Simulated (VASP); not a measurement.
# SiF2 (P4/nmm) in VASP: relaxation of cell and atoms with PBE

Aim: the relaxation of cell and atoms of SiF2 with PBE.

Everything below comes from runs of VASP 6.6.1. Logs are shortened: lines on timing, memory, paths and dates and some standing lists are left out, and cuts for length are marked.

## (1) The cell of the first run

The structure is tetragonal, space group P4/nmm (No. 129). Conventional cell: a = 4.681 Å, b = 4.681 Å, c = 5.197 Å, α = 90.00°, β = 90.00°, γ = 90.00°. Within 2.1 Å of Si (site symmetry 4mm) lie 1 F at 1.61 Å. Within 3.1 Å of F (site symmetry -4m2) lie 4 Si at 2.34 Å and 4 F at 2.77 Å. Within 2.1 Å of F (site symmetry 4mm) lie 1 Si at 1.61 Å.

## (2) Relaxation of cell and atoms, PBE

Input file INCAR:

```
SYSTEM = SiF2
ALGO = Normal ; EDIFF = 1E-7
EDIFFG = -0.01 ; ENCUT = 600
GGA = PE ; IBRION = 2
ISIF = 3 ; ISMEAR = 0
LASPH = .TRUE. ; LCHARG = .FALSE.
LREAL = .FALSE. ; LWAVE = .FALSE.
NELM = 60 ; NSW = 100
PREC = Accurate ; SIGMA = 0.02
```

Input file KPOINTS:

```
k-points
0
G
  6 6 6
  0 0 0
```

Input file POSCAR:

```
SiF2
1.0
    4.6810656673      0.0000000000      0.0000000000
    0.0000000000      4.6810656673      0.0000000000
    0.0000000000      0.0000000000      5.1971609859
Si F
2 4
Direct
    0.0000000000      0.5000000000      0.0262421909
    0.5000000000      0.0000000000      0.9737578091
    0.0000000000      0.0000000000      0.0000000000
    0.5000000000      0.5000000000      0.0000000000
    0.0000000000      0.5000000000      0.7158682912
    0.5000000000      0.0000000000      0.2841317088
```

Potentials or basis: VASP PAW PBE potentials, release 64 (Si, F).

On the command line:

```sh
$ cat potpaw_PBE.64/Si/POTCAR potpaw_PBE.64/F/POTCAR > POTCAR
$ mpirun -np 1 vasp_std > vasp.out
```

OUTCAR:

```text
SYSTEM = SiF2
   EDIFF = 1E-7
   EDIFFG = -0.01
   ENCUT = 600
   GGA = PE
   IBRION = 2
   ISIF = 3
   ISMEAR = 0
   LASPH = .TRUE.
   LREAL = .FALSE.
   NELM = 60
   NSW = 100
   PREC = Accurate

 ion  position               nearest neighbor table
   1  0.000  0.500  0.026-   5 1.61   4 2.34   3 2.34   3 2.34   4 2.34
   2  0.500  0.000  0.974-   6 1.61   4 2.34   3 2.34   4 2.34   3 2.34
   3  0.000  0.000  0.000-   1 2.34   2 2.34   1 2.34   2 2.34
   4  0.500  0.500  0.000-   1 2.34   2 2.34   2 2.34   1 2.34
   5  0.000  0.500  0.716-   1 1.61
   6  0.500  0.000  0.284-   2 1.61

  LATTYP: Found a simple tetragonal cell.
 ALAT       =     4.6810656673
 C/A-ratio  =     1.1102516724

  Lattice vectors:

 A1 = (   4.6810656673,   0.0000000000,   0.0000000000)
 A2 = (   0.0000000000,   4.6810656673,   0.0000000000)
 A3 = (   0.0000000000,   0.0000000000,   5.1971609859)

Analysis of symmetry for initial positions (statically):
=====================================================================
 Subroutine PRICEL returns:
 Original cell was already a primitive cell.

 Routine SETGRP: Setting up the symmetry group for a
 simple tetragonal supercell.

 Subroutine GETGRP returns: Found 16 space group operations
 (whereof  8 operations were pure point group operations)
 out of a pool of 16 trial point group operations.

The static configuration has the point symmetry D_2d.
 The point group associated with its full space group is D_4h.

Analysis of symmetry for dynamics (positions and initial velocities):
=====================================================================
 Subroutine PRICEL returns:
 Original cell was already a primitive cell.

 Routine SETGRP: Setting up the symmetry group for a
 simple tetragonal supercell.

 Subroutine GETGRP returns: Found 16 space group operations
 (whereof  8 operations were pure point group operations)
 out of a pool of 16 trial point group operations.

The dynamic configuration has the point symmetry D_2d.
 The point group associated with its full space group is D_4h.

 Subroutine INISYM returns: Found 16 space group operations
 (whereof  8 operations are pure point group operations),
 and found     1 'primitive' translations

----------------------------------------------------------------------------------------

                                     Primitive cell

  volume of cell :     113.8821

[... 111 lines left out ...]
   ISMEAR =     0;   SIGMA  =   0.02  broadening in eV -4-tet -1-fermi 0-gaus
   EFERMI_NEDOS =   21; number of points for ismear=-14 and -15
   IALGO  =     38    algorithm
   IMIX   =      4    mixing-type and parameters
     AMIX     =   0.40;   BMIX     =  1.00
     AMIX_MAG =   1.60;   BMIX_MAG =  1.00
  volume/ion in A,a.u.               =      18.98       128.09
  Fermi-wavevector in a.u.,A,eV,Ry     =   1.115211  2.107444 16.921511  1.243696
  Thomas-Fermi vector in A             =   2.251814
   LORBIT       =      0    0 simple, 1 ext, 2 COOP (PROOUT), +10 PAW based schemes
   GGA     = PE    functional components
   LHFCALC =     F    Hartree Fock is set to
   AEXX    =    0.0000 exact exchange contribution
   IVDW    =     0    specifies the selected vdW correction
   LEPSILON=     F    determine dielectric tensor
   LRPA    =     F    only Hartree local field effects (RPA)
 conjugate gradient relaxation of ions
 non-spin polarized calculation
 Gauss-broadening in eV      SIGMA  =   0.02
  energy-cutoff  :      600.00
  volume of cell :      113.88
 maximum number of plane-waves:      3836
 NGX is ok and might be reduce to    40

--------------------------------------- Ionic step        1  -------------------------------------------

 number of electron      36.0000015 magnetization

 Free energy of the ion-electron system (eV)
  ---------------------------------------------------
  ext. energy  EPLUGINS =         0.00000000
  ---------------------------------------------------
  free energy    TOTEN  =       -29.34803324 eV

  energy without entropy =      -29.34803324  energy(sigma->0) =      -29.34803324

------------------------ aborting loop because EDIFF is reached ----------------------------------------

  FORCE on cell =-STRESS in cart. coord.  units (eV):
  Direction    XX          YY          ZZ          XY          YZ          ZX
  --------------------------------------------------------------------------------------
  -------------------------------------------------------------------------------------
  Total       -0.0081366     -0.0081366      0.5398975      0.0000000     -0.0000000      0.0000000
  in kB       -0.1144713     -0.1144713      7.5956726      0.0000000     -0.0000000      0.0000000
  external PRESSURE =       2.4555766 kB  Pullay stress =       0.0000000 kB
[... 101 lines left out ...]
  FREE ENERGIE OF THE ION-ELECTRON SYSTEM (eV)
  ---------------------------------------------------
  free  energy   TOTEN  =       -29.3494803948 eV

  energy  without entropy=      -29.3494803948  energy(sigma->0) =      -29.34948039

 E-fermi :  -0.0000     XC(G=0):  -7.7506

 val. band max:       -0.1502552029   @ k =   0.5000   0.5000   0.5000
 cond. band min:       2.1273000446   @ k =   0.5000   0.5000   0.5000
 fundamental gap:      2.2775552474
 Fermi energy:        -0.0000361814

 k-point     1 :       0.0000    0.0000    0.0000
  band No.  band energies     occupation
      1     -24.1579      2.00000
      2     -24.0198      2.00000
      3     -22.8268      2.00000
      4     -22.7455      2.00000
      5      -7.2928      2.00000
      6      -7.0087      2.00000
[... 589 lines left out ...]
     21       5.0051      0.00000
     22       5.0051      0.00000

 [... further k-points ...]

[... ionic steps 4 to 13 ...]

--------------------------------------- Ionic step       14  -------------------------------------------

 number of electron      36.0000024 magnetization

------------------------ aborting loop because EDIFF is reached ----------------------------------------
[... 75 lines left out ...]
--------------------------------------- Ionic step       16  -------------------------------------------

 number of electron      36.0000025 magnetization

 Free energy of the ion-electron system (eV)
  ---------------------------------------------------
  ext. energy  EPLUGINS =         0.00000000
  ---------------------------------------------------
  free energy    TOTEN  =       -29.35143938 eV

  energy without entropy =      -29.35143938  energy(sigma->0) =      -29.35143938

 E-fermi :   0.0080     XC(G=0):  -7.7728

 val. band max:       -0.1227704098   @ k =   0.5000   0.5000   0.5000
 cond. band min:       2.1659188572   @ k =   0.5000   0.5000   0.5000
 fundamental gap:      2.2886892670
 Fermi energy:         0.0079786242

 k-point     1 :       0.0000    0.0000    0.0000
  band No.  band energies     occupation
      1     -24.1528      2.00000
      2     -24.0188      2.00000
      3     -22.7764      2.00000
      4     -22.6928      2.00000
      5      -7.2753      2.00000
      6      -6.9961      2.00000
[... 624 lines left out ...]
  FREE ENERGIE OF THE ION-ELECTRON SYSTEM (eV)
  ---------------------------------------------------
  free  energy   TOTEN  =       -29.3514393754 eV

  energy  without entropy=      -29.3514393754  energy(sigma->0) =      -29.35143938

 reached required accuracy - stopping structural energy minimisation
```

OSZICAR:

```text
N       E                     dE             d eps       ncg     rms          rms(c)
DAV:   1     0.251732599963E+03    0.25173E+03   -0.19221E+04  1760   0.161E+03
[... 156 lines left out ...]
DAV:   1    -0.293515709032E+02   -0.16875E-03   -0.20883E-02  1772   0.125E+00    0.884E-02
DAV:   2    -0.293514927881E+02    0.78115E-04   -0.29164E-04  1898   0.157E-01    0.515E-02
DAV:   3    -0.293514437990E+02    0.48989E-04   -0.14343E-04  2468   0.143E-01    0.173E-02
DAV:   4    -0.293514400731E+02    0.37259E-05   -0.22831E-05  2192   0.479E-02    0.104E-02
DAV:   5    -0.293514393085E+02    0.76455E-06   -0.17421E-05  1970   0.408E-02    0.385E-03
DAV:   6    -0.293514391707E+02    0.13780E-06   -0.16808E-06  2234   0.163E-02    0.141E-03
DAV:   7    -0.293514393496E+02   -0.17888E-06   -0.28130E-07  1412   0.506E-03    0.933E-04
DAV:   8    -0.293514393754E+02   -0.25823E-07   -0.37806E-08   952   0.235E-03
  16 F= -.29351439E+02 E0= -.29351439E+02  d E =-.585630E-04
```

CONTCAR:

```text
SiF2
   1.00000000000000
     4.6734455243316040    0.0000000000000000    0.0000000000000000
     0.0000000000000000    4.6734455243316040   -0.0000000000000000
     0.0000000000000000    0.0000000000000000    5.0776283980399590
  Si              F
     2     4
Direct
     0.0000000000000000    0.5000000000000000    0.0318366618301413
     0.5000000000000000    0.0000000000000000    0.9681633381698587
     0.0000000000000000    1.0000000000000000    0.0000000000000000
     0.5000000000000000    0.5000000000000000    0.0000000000000000
     0.0000000000000000    0.5000000000000000    0.7124129094358603
     0.5000000000000000    1.0000000000000000    0.2875870905641399

  0.00000000E+00  0.00000000E+00  0.00000000E+00
  0.00000000E+00  0.00000000E+00  0.00000000E+00
  0.00000000E+00  0.00000000E+00  0.00000000E+00
  0.00000000E+00  0.00000000E+00  0.00000000E+00
  0.00000000E+00  0.00000000E+00  0.00000000E+00
  0.00000000E+00  0.00000000E+00  0.00000000E+00
```

It took 26 min on 1 thread of AMD EPYC 7R13, shared host; peak memory 0.31 GiB.

What came out:

```yaml
Free_energy: -29.3514 eV
Relaxed_volume: 18.48 Å³/atom
Relaxed_cell: a = 4.673 Å, b = 4.673 Å, c = 5.078 Å, α = 90.00°, β = 90.00°, γ = 90.00°
Space_group_after_relaxing_to_0.1_Å: P4/nmm (No. 129)
Energy_gained_by_relaxing: 0.6 meV/atom
Ionic_steps: 16
Pressure_after_relaxing: 0.0 GPa
Largest_force_after_relaxing: 0.005 eV/Å
Band_gap_on_the_k_mesh: 2.29 eV
```

Forces on the atoms (eV/Å):
```
Si   0.000  0.000 -0.005
Si   0.000  0.000  0.005
F    0.000  0.000  0.000
F    0.000  0.000  0.000
F    0.000  0.000 -0.004
F    0.000  0.000  0.004
```

The path:
| step | energy change (eV) | largest force (eV/Å) | pressure (GPa) | volume (Å³) |
| --- | --- | --- | --- | --- |
| 1 | 0.0000 | 0.2116 | 0.25 | 113.88 |
| 2 | 0.0086 | 0.4868 | -0.95 | 114.36 |
| 3 | -0.0014 | 0.0145 | -0.10 | 114.01 |
| 4 | -0.0014 | 0.0183 | -0.09 | 114.01 |
| 5 | -0.0016 | 0.0185 | -0.07 | 113.86 |
| 6 | -0.0019 | 0.0195 | 0.00 | 113.42 |
| 7 | -0.0021 | 0.0228 | 0.14 | 112.54 |
| 8 | -0.0021 | 0.0183 | 0.13 | 112.49 |
| 9 | -0.0023 | 0.0051 | 0.10 | 112.33 |
| 10 | -0.0026 | 0.0263 | 0.06 | 112.01 |
| 11 | -0.0029 | 0.0694 | -0.03 | 111.37 |
| 12 | -0.0031 | 0.0525 | 0.00 | 111.27 |
| 13 | -0.0033 | 0.0056 | 0.07 | 110.99 |
| 14 | -0.0033 | 0.0168 | 0.09 | 110.90 |
| 15 | -0.0034 | 0.0135 | 0.08 | 110.90 |
| 16 | -0.0034 | 0.0050 | 0.03 | 110.90 |

Final structure:
```yaml
crystal:
  lattice:
    - [4.67345, 0.00000, 0.00000]
    - [0.00000, 4.67345, 0.00000]
    - [0.00000, 0.00000, 5.07763]
  atoms:
    - { symbol: Si, position: [0.00000, 0.50000, 0.03184] }
    - { symbol: Si, position: [0.50000, 0.00000, 0.96816] }
    - { symbol: F, position: [0.00000, 0.00000, 0.00000] }
    - { symbol: F, position: [0.50000, 0.50000, 0.00000] }
    - { symbol: F, position: [0.00000, 0.50000, 0.71241] }
    - { symbol: F, position: [0.50000, 0.00000, 0.28759] }
```

A k mesh can miss the band edges.
